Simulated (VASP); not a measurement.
# Si6Sn (P-3m1) in VASP: relaxation of cell and atoms with PBE

Aim: the relaxation of cell and atoms of Si6Sn with PBE.

Everything below comes from runs of VASP 6.6.1. Logs are shortened: lines on timing, memory, paths and dates and some standing lists are left out, and cuts for length are marked.

## (1) The cell of the first run

The structure is trigonal, space group P-3m1 (No. 164). Conventional cell: a = 5.714 Å, b = 5.714 Å, c = 5.029 Å, α = 90.00°, β = 90.00°, γ = 120.00°. Si (site symmetry 3m) has 3 Si at 1.76 Å within 2.3 Å. Si (site symmetry 2/m) has 2 Si at 1.76 Å within 2.3 Å. Si (site symmetry -3m) has 2 Sn at 2.51 Å within 3.3 Å. Within 3.4 Å of Sn (site symmetry -3m) lie 14 Si at 2.51 to 3.36 Å.

The cell was generated, and may not be a known phase.

## (2) Relaxation of cell and atoms, PBE

Contents of INCAR:

```
ALGO = Normal
EDIFF = 1E-7
EDIFFG = -0.08
ENCUT = 500
GGA = PE
GGA_COMPAT = False
IBRION = 2
ISIF = 3
ISMEAR = 0
LASPH = True
LCHARG = False
LREAL = False
LWAVE = False
NELM = 120
NELMIN = 4
NSW = 36
PREC = Accurate
SIGMA = 0.2
```

Contents of KPOINTS:

```
k-points
0
Gamma
  3 3 3
```

Contents of POSCAR:

```
Si6Sn
1.0
    5.7143469700      0.0000000000      0.0000000000
   -2.8571734900      4.9487696400      0.0000000000
    0.0000000000      0.0000000000      5.0285350000
Si Sn
6 1
Direct
    0.3333333300      0.6666666700      0.8786289500
    0.6666666700      0.3333333300      0.1213710500
    0.5000000000      0.0000000000      0.0000000000
    0.0000000000      0.5000000000      0.0000000000
    0.5000000000      0.5000000000      0.0000000000
    0.0000000000      0.0000000000      0.5000000000
    0.0000000000      0.0000000000      0.0000000000
```

Potentials or basis: VASP PAW PBE potentials, release 64 (Si, Sn_d).

Launch:

```sh
cat potpaw_PBE.64/Si/POTCAR potpaw_PBE.64/Sn_d/POTCAR > POTCAR
mpirun -np 1 vasp_std > vasp.out
```

OUTCAR:

```text
EDIFF = 1E-7
   EDIFFG = -0.08
   ENCUT = 500
   GGA = PE
   IBRION = 2
   ISIF = 3
   ISMEAR = 0
   LASPH = True
   LREAL = False
   NELM = 120
   NELMIN = 4
   NSW = 36
   PREC = Accurate

 ion  position               nearest neighbor table
   1  0.333  0.667  0.879-   4 1.76   3 1.76   5 1.76   7 3.36   7 3.36   7 3.36
   2  0.667  0.333  0.121-   4 1.76   3 1.76   5 1.76   7 3.36   7 3.36   7 3.36
   3  0.500  0.000  0.000-   1 1.76   2 1.76   4 2.86   4 2.86   7 2.86   7 2.86   5 2.86   5 2.86

   4  0.000  0.500  0.000-   1 1.76   2 1.76   3 2.86   3 2.86   5 2.86   5 2.86   7 2.86   7 2.86

   5  0.500  0.500  0.000-   1 1.76   2 1.76   7 2.86   7 2.86   4 2.86   4 2.86   3 2.86   3 2.86

   6  0.000  0.000  0.500-   7 2.51   7 2.51
   7  0.000  0.000  0.000-   6 2.51   6 2.51   5 2.86   5 2.86   3 2.86   3 2.86   4 2.86   4 2.86
                             1 3.36   2 3.36   2 3.36   1 3.36   1 3.36   2 3.36

  LATTYP: Found a hexagonal cell.
 ALAT       =     5.7143469700
 C/A-ratio  =     0.8799841918

  Lattice vectors:

 A1 = (   5.7143469700,   0.0000000000,   0.0000000000)
 A2 = (  -2.8571734900,   4.9487696400,   0.0000000000)
 A3 = (   0.0000000000,   0.0000000000,   5.0285350000)

Analysis of symmetry for initial positions (statically):
=====================================================================
 Subroutine PRICEL returns:
 Original cell was already a primitive cell.

 Routine SETGRP: Setting up the symmetry group for a
 hexagonal supercell.

 Subroutine GETGRP returns: Found 12 space group operations
 (whereof 12 operations were pure point group operations)
 out of a pool of 24 trial point group operations.

The static configuration has the point symmetry D_3d.

Analysis of symmetry for dynamics (positions and initial velocities):
=====================================================================
 Subroutine PRICEL returns:
 Original cell was already a primitive cell.

 Routine SETGRP: Setting up the symmetry group for a
 hexagonal supercell.

 Subroutine GETGRP returns: Found 12 space group operations
 (whereof 12 operations were pure point group operations)
 out of a pool of 24 trial point group operations.

The dynamic configuration has the point symmetry D_3d.

 Subroutine INISYM returns: Found 12 space group operations
 (whereof 12 operations are pure point group operations),
 and found     1 'primitive' translations

----------------------------------------------------------------------------------------

                                     Primitive cell

  volume of cell :     142.2019

  direct lattice vectors                    reciprocal lattice vectors
     5.714346970  0.000000000  0.000000000     0.174998124  0.101035214  0.000000000
    -2.857173490  4.948769640  0.000000000     0.000000000  0.202070428  0.000000000
     0.000000000  0.000000000  5.028535000     0.000000000  0.000000000  0.198865077

  length of vectors
     5.714346970  5.714346971  5.028535000     0.202070428  0.202070428  0.198865077

  position of ions in fractional coordinates (direct lattice)
     0.333333330  0.666666670  0.878628950
     0.666666670  0.333333330  0.121371050
     0.500000000  0.000000000  0.000000000
     0.000000000  0.500000000  0.000000000
     0.500000000  0.500000000  0.000000000
     0.000000000  0.000000000  0.500000000
     0.000000000  0.000000000  0.000000000

  ion indices of the primitive-cell ions
   primitive index   ion index
                 1           1
                 2           2
                 3           3
                 4           4
                 5           5
                 6           6
                 7           7

----------------------------------------------------------------------------------------

 KPOINTS: k-points

Automatic generation of k-mesh.
 Grid dimensions read from file:
 generate k-points for:    3    3    3

 Generating k-lattice:

  Cartesian coordinates                     Fractional coordinates (reciprocal lattice)
     0.058332708  0.033678405  0.000000000     0.333333333 -0.000000000  0.000000000
     0.000000000  0.067356809  0.000000000     0.000000000  0.333333333  0.000000000
     0.000000000  0.000000000  0.066288359     0.000000000  0.000000000  0.333333333

  Length of vectors
     0.067356809  0.067356809  0.066288359

  Shift w.r.t. Gamma in fractional coordinates (k-lattice)
     0.000000000  0.000000000  0.000000000

 Subroutine IBZKPT returns following result:
 ===========================================

 Found      7 irreducible k-points:

 Following reciprocal coordinates:
            Coordinates               Weight
  0.000000  0.000000  0.000000      1.000000
  0.333333  0.000000  0.000000      6.000000
  0.333333  0.333333  0.000000      2.000000
  0.000000  0.000000  0.333333      2.000000
  0.333333  0.000000  0.333333      6.000000
  0.000000  0.333333  0.333333      6.000000
  0.333333  0.333333  0.333333      4.000000
   k-points           NKPTS =      7   k-points in BZ     NKDIM =      7   number of bands    NBANDS=     23
   number of dos      NEDOS =    301   number of ions     NIONS =      7
   total plane-waves  NPLWV =  70560
   dimension x,y,z NGX =    42 NGY =   42 NGZ =   40
   dimension x,y,z NGXF=    84 NGYF=   84 NGZF=   80
   ions per type =               6   1
   NGX,Y,Z   is equivalent  to a cutoff of  12.22, 12.22, 13.22 a.u.
   NGXF,Y,Z  is equivalent  to a cutoff of  24.44, 24.44, 26.45 a.u.
 SYSTEM =  unknown system
   PREC   = accura    normal or accurate (medium, high low for compatibility)
   ISTART =      0    job   : 0-new  1-cont  2-samecut
   ICHARG =      2    charge: 1-file 2-atom 10-const
   ISPIN  =      1    spin polarized calculation?
   LNONCOLLINEAR =      F non collinear calculations
   LSORBIT =      F    spin-orbit coupling
   LASPH  =      T    aspherical Exc in radial PAW
   ENCUT  =  500.0 eV  36.75 Ry    6.06 a.u.  10.42 10.42  9.17*2*pi/ulx,y,z
   NELM   =    120;   NELMIN=  4; NELMDL= -5     # of ELM steps
   EDIFF  = 0.1E-06   stopping-criterion for ELM
   LREAL  =      F    real-space projection
   EDIFFG = -.8E-01   stopping-criterion for IOM
   NSW    =     36    number of steps for IOM
   IBRION =      2    ionic relax: 0-MD 1-quasi-New 2-CG
   NFREE  =      1    steps in history (QN), initial steepest desc. (CG)
   ISIF   =      3    stress and relaxation
   ISYM   =      2    0-nonsym 1-usesym 2-fastsym
   POTIM  = 0.5000    time-step for ionic-motion
   TEBEG  =    0.0;   TEEND  =   0.0 temperature during run
   PSTRESS=    0.0 pullay stress
   NELECT =      38.0000    total number of electrons
   NUPDOWN=      -1.0000    fix difference up-down
   EMIN   =  10.00;   EMAX   =-10.00  energy-range for DOS
   EFERMI =   0.00;   METHOD = LEGACY
   ISMEAR =     0;   SIGMA  =   0.20  broadening in eV -4-tet -1-fermi 0-gaus
   EFERMI_NEDOS =   21; number of points for ismear=-14 and -15
   IALGO  =     38    algorithm
   IMIX   =      4    mixing-type and parameters
     AMIX     =   0.40;   BMIX     =  1.00
     AMIX_MAG =   1.60;   BMIX_MAG =  1.00
  volume/ion in A,a.u.               =      20.31       137.09
  Fermi-wavevector in a.u.,A,eV,Ry     =   1.054470  1.992659 15.128415  1.111907
  Thomas-Fermi vector in A             =   2.189631
   LORBIT       =      0    0 simple, 1 ext, 2 COOP (PROOUT), +10 PAW based schemes
   GGA     = PE    functional components
   LHFCALC =     F    Hartree Fock is set to
   AEXX    =    0.0000 exact exchange contribution
   IVDW    =     0    specifies the selected vdW correction
   LEPSILON=     F    determine dielectric tensor
   LRPA    =     F    only Hartree local field effects (RPA)
 conjugate gradient relaxation of ions
 non-spin polarized calculation
 Gauss-broadening in eV      SIGMA  =   0.20
  energy-cutoff  :      500.00
  volume of cell :      142.20
 maximum number of plane-waves:      3630
 NGX is ok and might be reduce to    42

--------------------------------------- Ionic step        1  -------------------------------------------

 number of electron      38.0000011 magnetization

 Free energy of the ion-electron system (eV)
  ---------------------------------------------------
  ext. energy  EPLUGINS =         0.00000000
  ---------------------------------------------------
  free energy    TOTEN  =        -9.91288385 eV

  energy without entropy =       -9.81000758  energy(sigma->0) =       -9.86144571

------------------------ aborting loop because EDIFF is reached ----------------------------------------

  FORCE on cell =-STRESS in cart. coord.  units (eV):
  Direction    XX          YY          ZZ          XY          YZ          ZX
  --------------------------------------------------------------------------------------
  -------------------------------------------------------------------------------------
  Total       80.4452182     80.4452181     23.7264982     -0.0000001     -0.0000000      0.0000000
  in kB      906.3699404    906.3699396    267.3245877     -0.0000009     -0.0000000      0.0000000
  external PRESSURE =     693.3548226 kB  Pullay stress =       0.0000000 kB
[... 674 lines left out ...]
     22      12.6511      0.00000
     23      12.6511      0.00000

[... ionic steps 4 to 26 ...]

--------------------------------------- Ionic step       27  -------------------------------------------

 number of electron      38.0000004 magnetization

 E-fermi :   6.5469     XC(G=0):  -9.8876

 val. band max:        6.5072421134   @ k =   0.3333   0.0000   0.3333
 cond. band min:       6.6063036111   @ k =   0.0000   0.0000   0.0000
 fundamental gap:      0.0990614976
 Fermi energy:         6.5468847525
[... 259 lines left out ...]
  energy  without entropy=      -31.0903589384  energy(sigma->0) =      -31.13844677

--------------------------------------- Ionic step       29  -------------------------------------------

 number of electron      37.9999994 magnetization

 Free energy of the ion-electron system (eV)
  ---------------------------------------------------
  ext. energy  EPLUGINS =         0.00000000
  ---------------------------------------------------
  free energy    TOTEN  =       -31.19916229 eV

  energy without entropy =      -31.10093594  energy(sigma->0) =      -31.15004911

 E-fermi :   7.1821     XC(G=0): -10.1250

 val. band max:        7.1816268109   @ k =   0.3333   0.0000   0.3333
 cond. band min:       7.2232132587   @ k =   0.0000   0.0000   0.0000
 fundamental gap:      0.0415864477
 Fermi energy:         7.1820590706

 k-point     1 :       0.0000    0.0000    0.0000
  band No.  band energies     occupation
      1     -14.4951      2.00000
      2     -14.4951      2.00000
      3     -14.4580      2.00000
      4     -14.3842      2.00000
      5     -14.3842      2.00000
      6      -5.7335      2.00000
[... 205 lines left out ...]
  FREE ENERGIE OF THE ION-ELECTRON SYSTEM (eV)
  ---------------------------------------------------
  free  energy   TOTEN  =       -31.1991622884 eV

  energy  without entropy=      -31.1009359407  energy(sigma->0) =      -31.15004911

 reached required accuracy - stopping structural energy minimisation
```

Run time: 7.6 min. Hardware: 1 thread of Intel Xeon 8481C, shared host; peak memory 0.27 GiB.

Results:

| Quantity | Value |
| --- | --- |
| Free energy | -31.1992 eV |
| Relaxed volume | 19.61 Å³/atom |
| Relaxed cell | a = 5.367 Å, b = 5.367 Å, c = 5.501 Å, α = 90.00°, β = 90.00°, γ = 120.00° |
| Space group after relaxing (to 0.1 Å) | P-3m1 (No. 164) |
| Pressure after relaxing | 0.0 GPa |
| Largest force after relaxing | 0.042 eV/Å |
| Band gap on the k mesh | zero (bands 19 and 20 overlap by 2.43 eV) |

Forces on the atoms (eV/Å):
```
Si   0.000  0.000  0.042
Si   0.000  0.000 -0.042
Si   0.000  0.000  0.000
Si   0.000  0.000  0.000
Si   0.000  0.000  0.000
Si   0.000  0.000  0.000
Sn   0.000  0.000  0.000
```

Stress tensor (GPa, compression positive):
```
 0.23  0.00  0.00
 0.00  0.23  0.00
 0.00  0.00 -0.39
```

Final structure:
```
Si Sn
1.0
     5.36710    0.00000    0.00000
    -2.68355    4.64805    0.00000
     0.00000    0.00000    5.50149
Si Sn
6 1
Direct
  0.33333 0.66667 0.62690
  0.66667 0.33333 0.37310
  0.50000 0.00000 0.00000
  0.00000 0.50000 0.00000
  0.50000 0.50000 0.00000
  0.00000 0.00000 0.50000
  0.00000 0.00000 0.00000
```

Caveat: the k points lie up to 0.45 Å⁻¹ apart in the final cell, too coarse for converged energies and pressures of a metal; the highest band is partly filled, so the run has too few bands; spin-orbit coupling is left out, which moves the levels of the heavy elements; the relaxation stopped at a loose force limit of 0.08 eV/Å, so its end isn't a converged minimum.

The gap in the log of VASP goes by the Fermi energy; the results here count the filled bands.